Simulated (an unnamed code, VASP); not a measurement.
## Two plane-wave programs on AgCl

```
Ag Cl
1.0
     3.96430    0.00000    0.19707
     0.00000    3.96806    0.00000
    -0.27473    0.00000    5.60511
Ag Cl
2 2
Direct
  0.25035 0.25000 0.25039
  0.74965 0.75000 0.74961
  0.74995 0.75000 0.24971
  0.25005 0.25000 0.75029
```

Alike in both runs: functional PBE; k mesh 8 × 8 × 6; occupations gaussian, width 0.02 eV; no spin polarisation.

The unnamed code relaxed the structure, and its values are those at the end. VASP's run is a single point on that final structure, the one shown.

|  | VASP | unnamed code |
| --- | --- | --- |
| version | VASP 6.6.1 | unnamed code |
| potentials or method | VASP PAW PBE potentials, release 64 (Ag, Cl) | scalar-relativistic, plane waves, PAW |
| plane-wave cutoff (eV) | 520 | 420 |
| valence electrons in the cell | 36 | 52 |

|  | VASP | unnamed code | unnamed code less VASP |
| --- | --- | --- | --- |
| gap on the k mesh at the Fermi level (eV) | 0.92 | 0.92 | +0.002 |
| least direct gap on the mesh (eV) | 2.72 | 2.72 | +0.005 |
| pressure (GPa) | -0.1 | 0.0 | +0.12 |

VASP's potentials hold 36 valence electrons a cell and the unnamed code's 52, so a difference there can come from the potentials and not from the codes.

How long it took:

|  | unnamed code | VASP |
| --- | --- | --- |
| wall time | 81 s | not given |
| run on | 2 threads | 1 core |
| processor | Arm Neoverse V1 | Intel Xeon Platinum 8124M (Skylake/Cascade Lake) |
| launch command | `dft run input.yaml --threads 2 --pin off --max-ram 5120MiB --backend cpu --events-out ev --progress --plain --runs-dir out` | `mpirun -np 1 vasp_std > vasp.out` |

Each time is that of a single run on a host shared with other jobs, which can slow it. The unnamed code's time covers its whole relaxation, of 8 steps. The unnamed code was a development build.
